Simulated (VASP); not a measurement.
Crystal: Si5C2.

```
Si C
1.0
     4.60253    0.00000    0.00000
    -2.30127    3.98591    0.00000
     0.00000    0.00000    5.29268
Si C
5 2
Direct
  0.00000 0.00000 0.00000
  0.50000 0.00000 0.50000
  0.00000 0.50000 0.50000
  0.50000 0.50000 0.50000
  0.00000 0.00000 0.50000
  0.33333 0.66667 0.50000
  0.66667 0.33333 0.50000
```

The cell was generated, and may not be a known phase.

| Property | Result |
| --- | --- |
| Program | VASP 6.6.1 |
| Task | relaxation of cell and atoms |
| Functional | PBE |
| Potentials or basis | VASP PAW PBE potentials, release 64 (Si, C) |
| Cutoff | 600 eV |
| k mesh | 4 × 4 × 3 |
| Occupations | gaussian, width 0.2 eV |
| Spin | no spin polarisation |

At the start: pressure 162.4 GPa; volume 13.87 Å³/atom.

**Question.** How do energy, volume and symmetry change on relaxing?

**Answer.** Over 16 steps the energy falls by 4905.1 meV/atom and the volume is 20.50 Å³/atom (+47.8 %); space group P6/mmm (No. 191, to 0.1 Å) before and after.

The path:
```csv
step,energy change (eV),largest force (eV/Å),pressure (GPa),volume (Å³)
1,0.0000,0.0000,162.41,97.10
2,-15.9110,0.0000,-9.02,388.00
3,-20.0645,0.0000,-10.39,332.96
4,-23.7250,0.0000,-11.36,289.61
5,-33.1440,0.0000,-7.74,181.16
6,-30.0848,0.0000,26.98,136.02
7,-33.5049,0.0000,-4.40,171.55
8,-33.5553,0.0000,-2.06,166.42
9,-33.5521,0.0000,-2.82,167.98
10,-33.8314,0.0000,-2.75,161.31
11,-34.3164,0.0000,-1.17,146.98
12,-34.3039,0.0000,0.38,141.44
13,-34.3331,0.0000,-0.61,144.74
14,-34.3331,0.0000,-0.49,144.27
15,-34.3315,0.0000,0.78,142.43
16,-34.3354,0.0000,0.05,143.47
```

Final structure:
```
Si C
1.0
     6.07506    0.00000    0.00000
    -3.03753    5.26116    0.00000
     0.00000    0.00000    4.48882
Si C
5 2
Direct
  0.00000 0.00000 0.00000
  0.50000 0.00000 0.50000
  0.00000 0.50000 0.50000
  0.50000 0.50000 0.50000
  0.00000 0.00000 0.50000
  0.33333 0.66667 0.50000
  0.66667 0.33333 0.50000
```

Caveat: the k points lie up to 0.47 Å⁻¹ apart in the final cell, too coarse for converged energies and pressures of a metal; the volume moved by over 15 % at a fixed basis, so the end points are rough.

Cost: the PBE cell relaxation behind this (7 atoms in its input) took 4.4 min (wall time) on one MPI rank of Intel Xeon 8481C. Launch command: `mpirun -np 1 vasp_std > vasp.out`. The host was shared, so the time is rough.
